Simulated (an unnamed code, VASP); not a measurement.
Gd in VASP and in the unnamed code

INCAR

```
SYSTEM = Gd
  ALGO = Normal
  EDIFF = 1E-6
  ENCUT = 520
  GGA = PE
  ISIF = 2
  ISMEAR = -1
  ISPIN = 2
  LASPH = .True.
  LCHARG = .True.
  LELF = .True.
  LMAXMIX = 6
  LORBIT = 11
  LREAL = .False.
  LVHAR = .True.
  LWAVE = .False.
  MAGMOM = 7
  NBANDS = 19
  NELM = 150
  PREC = Accurate
  SIGMA = 0.08
```

Contents of KPOINTS:

```
k-points
0
Gamma
  15 15 15
  0 0 0
```

Contents of POSCAR:

```
Gd
1.0
   -1.9137741803      1.9137741803      1.9137741803
    1.9137741803     -1.9137741803      1.9137741803
    1.9137741803      1.9137741803     -1.9137741803
Gd
1
Direct
    0.0000000000      0.0000000000      0.0000000000
```

Input for the unnamed code:

```yaml
crystal:
  lattice:
    - [-1.9137741803, 1.9137741803, 1.9137741803]
    - [1.9137741803, -1.9137741803, 1.9137741803]
    - [1.9137741803, 1.9137741803, -1.9137741803]
  atoms:
    - { symbol: Gd, position: [0.0, 0.0, 0.0], spin: 7.0 }
magnetization:
  spin_polarized: true
kpoints:
  mp_grid: { grid: [15, 15, 15] }
scf:
  occupations: { method: fermi_dirac, width: 0.08 }
hamiltonian:
  xc: pbe
  pseudopotentials: { kind: paw }
output:
  forces: true
  stress: true
  eigenvalues: true
  populations: true
```

Change from the starting cell: volume scaled by 0.84, PAW files.

Alike in both runs: task single point; functional PBE; k mesh 15 × 15 × 15; occupations fermi-dirac, width 0.08 eV; collinear spin.

|  | VASP | unnamed code |
| --- | --- | --- |
| version | VASP 6.6.1 | unnamed code |
| potentials or method | VASP PAW PBE potentials, release 64 (Gd) | PAW with the unnamed code's default frozen-core files, scalar-relativistic |
| plane-wave cutoff (eV) | 520 | 420 |
| valence electrons in the cell | 18 | 18 |

|  | VASP | unnamed code | unnamed code less VASP |
| --- | --- | --- | --- |
| pressure (GPa) | 7.5 | 7.3 | -0.22 |
| net moment per atom (μB) | 7.57 | 7.57 | -0.003 |
| size of the moment on the site where the two differ most (μB) | 7.01 | 7.30 | +0.289 |

Site moments also hang on the region over which each program counts them.

Neither program's run includes spin-orbit coupling.

Time and hardware:

|  | VASP | unnamed code |
| --- | --- | --- |
| wall time | not given | 13 s |
| run on | 1 core | 1 thread |
| processor | virtual AMD Turin | Arm Neoverse V1 |
| launch command | `mpirun -np 1 vasp_std > vasp.out` | `dft run input.yaml --threads 1 --pin off --max-ram 3072MiB --backend cpu --events-out ev --progress --plain --runs-dir out` |

Each run was timed once on a shared host, so it is rough. A run may also have computed things that aren't shown. The unnamed code was a development build.
